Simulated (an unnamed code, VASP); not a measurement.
## One calculation of Mn, two programs

Contents of INCAR:

```
  PREC = Accurate
  ENCUT = 500
  EDIFF = 1E-7
  ISMEAR = 0
  SIGMA = 0.1
  LREAL = False
  LASPH = True
  NELM = 120
  ALGO = Normal
  ISIF = 3
  LWAVE = False
  LCHARG = False
  GGA = PS
  IBRION = 2
  NSW = 100
  EDIFFG = -0.01
  GGA_COMPAT = False
  NELMIN = 4
```

Contents of KPOINTS:

```
Automatic mesh
0
Gamma
  27 27 14
```

File POSCAR:

```
Mn
1.0
    2.4503521347      0.0000000000      0.0000000000
   -1.2251760674      2.1220671969      0.0000000000
    0.0000000000      0.0000000000      3.9689857216
Mn
2
Direct
    0.6666666667      0.3333333333      0.7500000000
    0.3333333333      0.6666666667      0.2500000000
```

Input for the unnamed code:

```yaml
crystal:
  lattice:
    - [2.4503521347, 0.0, 0.0]
    - [-1.2251760674, 2.1220671969, 0.0]
    - [0.0, 0.0, 3.9689857216]
  atoms:
    - { symbol: Mn, position: [0.6666666667, 0.3333333333, 0.75] }
    - { symbol: Mn, position: [0.3333333333, 0.6666666667, 0.25] }
basis:
  ecutwfc: 420
kpoints:
  mp_grid: { grid: [27, 27, 14] }
hamiltonian:
  xc: pbesol
scf:
  occupations: { method: gaussian, width: 0.1 }
output:
  forces: true
  stress: true
  eigenvalues: true
relax:
  adjacent_minimum: "off"
  f_tol: 0.01
  max_steps: 80
  cell: { stress_tol: 0.05 }
```

Alike in both runs: task relaxation of cell and atoms; functional PBEsol; k mesh 27 × 27 × 14; occupations gaussian, width 0.1 eV; no spin polarisation.

```csv
,VASP,unnamed code
version,VASP 6.6.1,unnamed code
potentials or method,"VASP PAW PBE potentials, release 64 (Mn_pv)","scalar-relativistic, plane waves, PAW"
plane-wave cutoff (eV),500,420
valence electrons in the cell,26,30
```

```tsv
	VASP	unnamed code	unnamed code less VASP
gap on the k mesh at the Fermi level, each at its own relaxed structure (eV)	none	none	-
relaxed volume (Å³/atom)	10.31	10.32	+0.007
relaxed length of the cell vector where the two differ most in proportion (Å)	3.963	3.966	+0.0021
```

VASP's potentials were made for PBE, not for PBEsol. A gap of «none» marks a metal or a gap that the smearing closes. VASP's potentials hold 26 valence electrons a cell and the unnamed code's 30, so a difference there can come from the potentials and not from the codes.
